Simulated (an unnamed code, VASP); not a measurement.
## TiO2 in VASP and in the unnamed code

INCAR

```
ALGO = Normal
EDIFF = 1E-6
ENCUT = 1340
GGA = PE
GGA_COMPAT = F
ISIF = 2
ISMEAR = 0
IVDW = 12
LASPH = T
LCHARG = F
LDAU = T
LDAUJ = 0 0
LDAUL = 2 -1
LDAUPRINT = 1
LDAUTYPE = 2
LDAUU = 4 0
LMAXMIX = 4
LREAL = F
LWAVE = F
NBANDS = 19
NELM = 200
PREC = Accurate
SIGMA = 0.05
```

KPOINTS

```
k-points
0
Gamma
  9 9 9
```

File POSCAR:

```
TiO2
1.0
    1.5391500000      0.8886286668      4.8951988906
   -1.5391500000      0.8886286668      4.8951988906
    0.0000000000     -1.7772573337      4.8951988906
Ti O
1 2
Direct
    0.0000000000      0.0000000000      0.0000000000
    0.6017580785      0.6017580785      0.6017580785
    0.3982419215      0.3982419215      0.3982419215
```

Input for the unnamed code:

```yaml
crystal:
  lattice:
    - [1.53915, 0.8886286668, 4.8951988906]
    - [-1.53915, 0.8886286668, 4.8951988906]
    - [0.0, -1.7772573337, 4.8951988906]
  atoms:
    - { symbol: Ti, position: [0.0, 0.0, 0.0] }
    - { symbol: O, position: [0.6017580785, 0.6017580785, 0.6017580785] }
    - { symbol: O, position: [0.3982419215, 0.3982419215, 0.3982419215] }
basis:
  ecutwfc: 520.0
kpoints:
  mp_grid: { grid: [9, 9, 9] }
hamiltonian:
  xc: pbe
  pseudopotentials: { kind: paw, paw: { folder: soft_1 } }
  dispersion: d3bj
  hubbard: { sites: [{ species: Ti, l: d, u_eff: 4.0 }] }
scf:
  occupations: { method: gaussian, width: 0.05 }
output:
  forces: true
  stress: true
  eigenvalues: true
  write_density: true
  write_potential: true
  elf: true
  volumetric_format: npy
```

Alike in both runs: task single point; functional PBE; dispersion D3(BJ); k mesh 9 × 9 × 9; occupations gaussian, width 0.05 eV; no spin polarisation; Hubbard terms Ti d U = 4.0 eV.

```csv
,VASP,unnamed code
version,VASP 6.6.1,unnamed code
potentials or method,"VASP PAW PBE potentials, release 64 (Ti_sv, O_h)","scalar-relativistic, plane waves, PAW"
plane-wave cutoff (eV),1340,520
valence electrons in the cell,24,24
```

|  | VASP | unnamed code | unnamed code less VASP |
| --- | --- | --- | --- |
| gap on the k mesh at the Fermi level (eV) | 2.80 | 2.73 | -0.075 |
| least direct gap on the mesh (eV) | 3.11 | 3.01 | -0.099 |
| pressure (GPa) | -6.0 | -8.7 | -2.67 |
| traceless stress, the component that is largest in VASP (GPa) | 4.63 | 4.89 | +0.269 |
| rms of the force components (eV/Å) | 0.081 | 0.244 | +0.1621 |

The programs project onto different local orbitals, so the same U acts differently, and such runs can settle in different states. Atom by atom the forces differ by 0.162 eV/Å (rms over components).

Run times:

|  | VASP | unnamed code |
| --- | --- | --- |
| wall time | not given | 14 s |
| run on | 1 core | 1 thread |
| processor | Intel Xeon 6975P-C (Granite Rapids) | Arm Neoverse N1 |
| launch command | `mpirun -np 1 vasp_std > vasp.out` | `dft run input.yaml --threads 1 --pin off --max-ram 2048MiB --backend cpu --events-out ev --progress --plain --runs-dir out` |

Each time is that of a single run on a host shared with other jobs, which can slow it. A time includes anything else that the run computed. The unnamed code was a development build. These times show the scale of the cost.
